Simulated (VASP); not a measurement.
Input of a VASP 6.6.1 run:

POSCAR

```
BeS
1.0
    0.0000000000      2.4488715341      2.4488715341
    2.4488715341      0.0000000000      2.4488715341
    2.4488715341      2.4488715341      0.0000000000
S Be
1 1
Direct
    0.7500000000      0.7500000000      0.7500000000
    0.0000000000      0.0000000000      0.0000000000
```

File INCAR.step1:

```
PREC     = Accurate       # precision mode
ENCUT    = 520            # plane-wave cutoff, eV
EDIFF    = 1E-5           # SCF threshold, eV
ISMEAR   = -1             # smearing method
SIGMA    = 0.05           # smearing width, eV
LREAL    = F              # projectors in reciprocal space
LASPH    = T              # aspherical terms in the spheres
NELM     = 100            # most SCF steps
ALGO     = Normal         # electronic algorithm
ISIF     = 2              # what is computed and relaxed
LWAVE    = T              # write WAVECAR
LCHARG   = F              # write CHGCAR
GGA      = PE             # functional
NBANDS   = 11             # bands
```

The input INCAR.step2:

```
PREC     = Accurate       # precision mode
ENCUT    = 520            # plane-wave cutoff, eV
EDIFF    = 1E-6           # SCF threshold, eV
ISMEAR   = -1             # smearing method
SIGMA    = 0.05           # smearing width, eV
LREAL    = F              # projectors in reciprocal space
LASPH    = T              # aspherical terms in the spheres
NELM     = 100            # most SCF steps
ALGO     = Normal         # electronic algorithm
ISIF     = 2              # what is computed and relaxed
LWAVE    = F              # write WAVECAR
LCHARG   = F              # write CHGCAR
GGA      = B3             # functional
LHFCALC  = T              # exact exchange
AEXX     = 0.2            # exact-exchange fraction
AGGAX    = 0.72         
AGGAC    = 0.81         
ALDAC    = 0.19         
PRECFOCK = Normal       
ISTART   = 1            
NBANDS   = 11             # bands
```

Contents of KPOINTS:

```
regular mesh
0
Gamma
  5 5 5
```

Potentials or basis: VASP PAW PBE potentials, release 64 (S, Be).

The run is started by

```console
$ cat potpaw_PBE.64/S/POTCAR potpaw_PBE.64/Be/POTCAR > POTCAR
$ cp INCAR.step1 INCAR
$ mpirun -np 1 vasp_std > vasp.out
$ cp INCAR.step2 INCAR
$ mpirun -np 1 vasp_std > vasp.out
```

Problem. What does it give for the band gap on the k mesh?

Solution. 5.09 eV (least direct gap 7.37 eV).

Problem. Estimate the pressure.

Solution. -0.3 GPa.

Caveat: the k points lie up to 0.44 Å⁻¹ apart; the PAW data sets were made with another functional, which shifts forces and pressure a little; an odd mesh through Γ misses points on the zone boundary, where band edges can lie.

The B3LYP single point behind this (2 atoms in its input) took 1.9 min (wall time) on one MPI rank of AMD EPYC 7R13 (Zen 3). The host was shared, so the time is rough.
